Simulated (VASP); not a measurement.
# InAs (F-43m) in VASP: electric field gradients with revPBE

Aim: the electric field gradients of InAs with revPBE.

Everything below comes from runs of VASP 6.6.1. Logs are shortened: lines on timing, memory, paths and dates and some standing lists are left out, and cuts for length are marked.

**1. The cell of the first run**

Symmetry: F-43m, No. 216, cubic system. The conventional cell has a = 6.036 Å, b = 6.036 Å, c = 6.036 Å, α = 90.00°, β = 90.00°, γ = 90.00°. In (site symmetry -43m) has 4 As at 2.61 Å within 3.4 Å. Within 3.4 Å of As (site symmetry -43m) lie 4 In at 2.61 Å.

**2. Electric field gradients, revPBE**

INCAR

```
PREC = Accurate ; ENCUT = 400
EDIFF = 1E-8 ; ISMEAR = -1
SIGMA = 0.05 ; LREAL = False
LASPH = True ; NELM = 120
ALGO = Normal ; ISIF = 2
LWAVE = False ; LCHARG = False
GGA = RE ; LEFG = True
NBANDS = 16 ; GGA_COMPAT = False
```

KPOINTS

```
regular mesh
0
Gamma
  8 8 8
```

POSCAR

```
InAs
1.0
    0.0000000000      3.0180000000      3.0180000000
    3.0180000000      0.0000000000      3.0180000000
    3.0180000000      3.0180000000      0.0000000000
In As
1 1
Direct
    0.0000000000      0.0000000000      0.0000000000
    0.2500000000      0.2500000000      0.2500000000
```

Potentials or basis: VASP PAW PBE potentials, release 64 (In_d, As).

Launch:

```bash
$ cat potpaw_PBE.64/In_d/POTCAR potpaw_PBE.64/As/POTCAR > POTCAR
$ mpirun -np 1 vasp_std > vasp.out
```

OUTCAR:

```text
PREC = Accurate
   ENCUT = 400
   EDIFF = 1E-8
   ISMEAR = -1
   LREAL = False
   LASPH = True
   NELM = 120
   ISIF = 2
   GGA = RE

 ion  position               nearest neighbor table
   1  0.000  0.000  0.000-   2 2.61   2 2.61   2 2.61   2 2.61
   2  0.250  0.250  0.250-   1 2.61   1 2.61   1 2.61   1 2.61

  LATTYP: Found a face centered cubic cell.
 ALAT       =     6.0360000000

  Lattice vectors:

 A1 = (   0.0000000000,   3.0180000000,   3.0180000000)
 A2 = (   3.0180000000,   0.0000000000,   3.0180000000)
 A3 = (   3.0180000000,   3.0180000000,   0.0000000000)

Analysis of symmetry for initial positions (statically):
=====================================================================
 Subroutine PRICEL returns:
 Original cell was already a primitive cell.

 Routine SETGRP: Setting up the symmetry group for a
 face centered cubic supercell.

 Subroutine GETGRP returns: Found 24 space group operations
 (whereof 24 operations were pure point group operations)
 out of a pool of 48 trial point group operations.

The static configuration has the point symmetry T_d .

Analysis of symmetry for dynamics (positions and initial velocities):
=====================================================================
 Subroutine PRICEL returns:
 Original cell was already a primitive cell.

 Routine SETGRP: Setting up the symmetry group for a
 face centered cubic supercell.

 Subroutine GETGRP returns: Found 24 space group operations
 (whereof 24 operations were pure point group operations)
 out of a pool of 48 trial point group operations.

The dynamic configuration has the point symmetry T_d .

 Subroutine INISYM returns: Found 24 space group operations
 (whereof 24 operations are pure point group operations),
 and found     1 'primitive' translations

----------------------------------------------------------------------------------------

                                     Primitive cell

  volume of cell :      54.9778

  direct lattice vectors                    reciprocal lattice vectors
     0.000000000  3.018000000  3.018000000    -0.165672631  0.165672631  0.165672631
     3.018000000  0.000000000  3.018000000     0.165672631 -0.165672631  0.165672631
     3.018000000  3.018000000  0.000000000     0.165672631  0.165672631 -0.165672631

  length of vectors
     4.268096531  4.268096531  4.268096531     0.286953414  0.286953414  0.286953414

  position of ions in fractional coordinates (direct lattice)
     0.000000000  0.000000000  0.000000000
     0.250000000  0.250000000  0.250000000

  ion indices of the primitive-cell ions
   primitive index   ion index
                 1           1
                 2           2

----------------------------------------------------------------------------------------

 KPOINTS: regular mesh

Automatic generation of k-mesh.
 Grid dimensions read from file:
 generate k-points for:    8    8    8

 Generating k-lattice:

  Cartesian coordinates                     Fractional coordinates (reciprocal lattice)
    -0.020709079  0.020709079  0.020709079     0.125000000  0.000000000  0.000000000
     0.020709079 -0.020709079  0.020709079     0.000000000  0.125000000  0.000000000
     0.020709079  0.020709079 -0.020709079     0.000000000  0.000000000  0.125000000

  Length of vectors
     0.035869177  0.035869177  0.035869177

  Shift w.r.t. Gamma in fractional coordinates (k-lattice)
     0.000000000  0.000000000  0.000000000

 Subroutine IBZKPT returns following result:
 ===========================================

 Found     29 irreducible k-points:

 Following reciprocal coordinates:
            Coordinates               Weight
  0.000000  0.000000  0.000000      1.000000
  0.125000  0.000000  0.000000      8.000000
  0.250000  0.000000  0.000000      8.000000
  0.375000  0.000000  0.000000      8.000000
  0.500000  0.000000  0.000000      4.000000
  0.125000  0.125000  0.000000      6.000000
[... 16 lines left out ...]
  0.500000  0.250000  0.125000     48.000000
 -0.375000  0.250000  0.125000     24.000000
 [... further k-points ...]
   k-points           NKPTS =     29   k-points in BZ     NKDIM =     29   number of bands    NBANDS=     16
   number of dos      NEDOS =    301   number of ions     NIONS =      2
   total plane-waves  NPLWV =  21952
   dimension x,y,z NGX =    28 NGY =   28 NGZ =   28
   dimension x,y,z NGXF=    56 NGYF=   56 NGZF=   56
   ions per type =               1   1
   NGX,Y,Z   is equivalent  to a cutoff of  10.91, 10.91, 10.91 a.u.
   NGXF,Y,Z  is equivalent  to a cutoff of  21.81, 21.81, 21.81 a.u.
 SYSTEM =  unknown system
   PREC   = accura    normal or accurate (medium, high low for compatibility)
   ISTART =      0    job   : 0-new  1-cont  2-samecut
   ICHARG =      2    charge: 1-file 2-atom 10-const
   ISPIN  =      1    spin polarized calculation?
   LNONCOLLINEAR =      F non collinear calculations
   LSORBIT =      F    spin-orbit coupling
   LASPH  =      T    aspherical Exc in radial PAW
   ENCUT  =  400.0 eV  29.40 Ry    5.42 a.u.   6.96  6.96  6.96*2*pi/ulx,y,z
   NELM   =    120;   NELMIN=  2; NELMDL= -5     # of ELM steps
   EDIFF  = 0.1E-07   stopping-criterion for ELM
   LREAL  =      F    real-space projection
   EDIFFG = 0.1E-06   stopping-criterion for IOM
   NSW    =      0    number of steps for IOM
   IBRION =     -1    ionic relax: 0-MD 1-quasi-New 2-CG
   NFREE  =      0    steps in history (QN), initial steepest desc. (CG)
   ISIF   =      2    stress and relaxation
   ISYM   =      2    0-nonsym 1-usesym 2-fastsym
   POTIM  = 0.5000    time-step for ionic-motion
   TEBEG  =    0.0;   TEEND  =   0.0 temperature during run
   PSTRESS=    0.0 pullay stress
   NELECT =      18.0000    total number of electrons
   NUPDOWN=      -1.0000    fix difference up-down
   EMIN   =  10.00;   EMAX   =-10.00  energy-range for DOS
   EFERMI =   0.00;   METHOD = LEGACY
   ISMEAR =    -1;   SIGMA  =   0.05  broadening in eV -4-tet -1-fermi 0-gaus
   EFERMI_NEDOS =   21; number of points for ismear=-14 and -15
   IALGO  =     38    algorithm
   IMIX   =      4    mixing-type and parameters
     AMIX     =   0.40;   BMIX     =  1.00
     AMIX_MAG =   1.60;   BMIX_MAG =  1.00
  volume/ion in A,a.u.               =      27.49       185.50
  Fermi-wavevector in a.u.,A,eV,Ry     =   1.128331  2.132236 17.321990  1.273130
  Thomas-Fermi vector in A             =   2.265020
   LORBIT       =      0    0 simple, 1 ext, 2 COOP (PROOUT), +10 PAW based schemes
   GGA     = RE    functional components
   LHFCALC =     F    Hartree Fock is set to
   AEXX    =    0.0000 exact exchange contribution
   IVDW    =     0    specifies the selected vdW correction
   LEPSILON=     F    determine dielectric tensor
   LRPA    =     F    only Hartree local field effects (RPA)
 non-spin polarized calculation
  energy-cutoff  :      400.00
  volume of cell :       54.98
 maximum number of plane-waves:      1012
   NGX = 13   NGY = 13   NGZ = 13

 number of electron      18.0000016 magnetization

 Free energy of the ion-electron system (eV)
  ---------------------------------------------------
  ext. energy  EPLUGINS =         0.00000000
  ---------------------------------------------------
  free energy    TOTEN  =        -7.05362395 eV

  energy without entropy =       -7.05305841  energy(sigma->0) =       -7.05334118

 E-fermi :   4.6972     XC(G=0):  -8.9941

 val. band max:        4.6447314962   @ k =   0.0000   0.0000   0.0000
 cond. band min:       5.6849883705   @ k =   0.5000   0.0000   0.0000
 fundamental gap:      1.0402568742
 Fermi energy:         4.6971501393

 k-point     1 :       0.0000    0.0000    0.0000
  band No.  band energies     occupation
      1      -9.7759      2.00000
      2      -9.7759      2.00000
      3      -9.7759      2.00000
      4      -9.6491      2.00000
      5      -9.6491      2.00000
      6      -7.2217      2.00000
[... 8 lines left out ...]
     15      14.3279      0.00000
     16      14.3279      0.00000
[... 419 lines left out ...]
 k-point    24 :      -0.3750    0.2500    0.1250
  band No.  band energies     occupation
      1      -9.9158      2.00000
      2      -9.7350      2.00000
      3      -9.7216      2.00000
      4      -9.6540      2.00000
      5      -9.6414      2.00000
      6      -5.4710      2.00000
[... 8 lines left out ...]
     15      15.1490      0.00000
     16      15.8610      0.00000

 [... further k-points ...]

------------------------ aborting loop because EDIFF is reached ----------------------------------------

  FORCE on cell =-STRESS in cart. coord.  units (eV):
  Direction    XX          YY          ZZ          XY          YZ          ZX
  --------------------------------------------------------------------------------------
  -------------------------------------------------------------------------------------
  Total        1.9191343      1.9191343      1.9191343      0.0000000      0.0000000     -0.0000000
  in kB       55.9278662     55.9278662     55.9278662      0.0000000      0.0000000     -0.0000000
  external PRESSURE =      55.9278662 kB  Pullay stress =       0.0000000 kB

 VOLUME and BASIS-vectors are now :
 -----------------------------------------------------------------------------
  energy-cutoff  :      400.00
  volume of cell :       54.98
      direct lattice vectors                 reciprocal lattice vectors
     0.000000000  3.018000000  3.018000000    -0.165672631  0.165672631  0.165672631
     3.018000000  0.000000000  3.018000000     0.165672631 -0.165672631  0.165672631
     3.018000000  3.018000000  0.000000000     0.165672631  0.165672631 -0.165672631

 POSITION                                       TOTAL-FORCE (eV/Angst)
 -----------------------------------------------------------------------------------
      0.00000      0.00000      0.00000         0.000000      0.000000      0.000000
      1.50900      1.50900      1.50900        -0.000000     -0.000000     -0.000000
 -----------------------------------------------------------------------------------
    total drift:                               -0.000000     -0.000000     -0.000000

  FREE ENERGIE OF THE ION-ELECTRON SYSTEM (eV)
  ---------------------------------------------------
  free  energy   TOTEN  =        -7.0536239499 eV

  energy  without entropy=       -7.0530584058  energy(sigma->0) =       -7.05334118

 Electric field gradients (V/A^2)
---------------------------------------------------------------------
 ion       V_xx      V_yy      V_zz      V_xy      V_xz      V_yz
---------------------------------------------------------------------
   1       0.000     0.000     0.000    -0.000    -0.000    -0.000
   2      -0.000    -0.000    -0.000     0.000     0.000     0.000
---------------------------------------------------------------------

 Electric field gradients after diagonalization (V/A^2)
 (convention: |V_zz| > |V_xx| > |V_yy|)
----------------------------------------------------------------------
 ion       V_xx      V_yy      V_zz     asymmetry (V_yy - V_xx)/ V_zz
----------------------------------------------------------------------
   1       0.000     0.000    -0.000       0.000
   2      -0.000    -0.000     0.000       0.000
----------------------------------------------------------------------

           NMR quadrupolar parameters

 Cq : quadrupolar parameter    Cq=e*Q*V_zz/h
 eta: asymmetry parameters     (V_yy - V_xx)/ V_zz
 Q  : nuclear electric quadrupole moment in mb (millibarn)
----------------------------------------------------------------------
 ion       Cq(MHz)       eta       Q (mb)
----------------------------------------------------------------------
   1      -0.000       0.000       1.000
   2       0.000       0.000       1.000
----------------------------------------------------------------------
```

Wall time 35 s (1 thread of Intel Xeon (Emerald Rapids), shared host); peak memory 0.16 GiB.

What came out:

* Free energy: -7.0536 eV
* Pressure: 5.6 GPa
* Band gap on the k mesh: zero (filled and empty bands touch)
* Largest electric field gradient by atom: under 0.05 V/Å² on every atom

Levels at points of the mesh, in eV from the Fermi level:
```tsv
k point	band 7	band 8	band 9	band 10	band 11	band 12
(0.00, 0.00, 0.00)	-0.13	-0.05	-0.05	-0.05	3.89	3.89
(0.50, 0.00, 0.00)	-5.81	-1.04	-1.04	0.99	4.66	4.66
(0.50, 0.50, 0.00)	-5.88	-2.38	-2.38	1.57	2.07	9.27
```

Caveat: the cell stands under pressure; semilocal functionals underestimate gaps, and a narrow one can read as zero; the PAW data sets were made with another functional, which shifts forces and pressure a little; spin-orbit coupling is left out, which moves the levels of the heavy elements.

The gap in the log of VASP goes by the Fermi energy; the results here count the filled bands.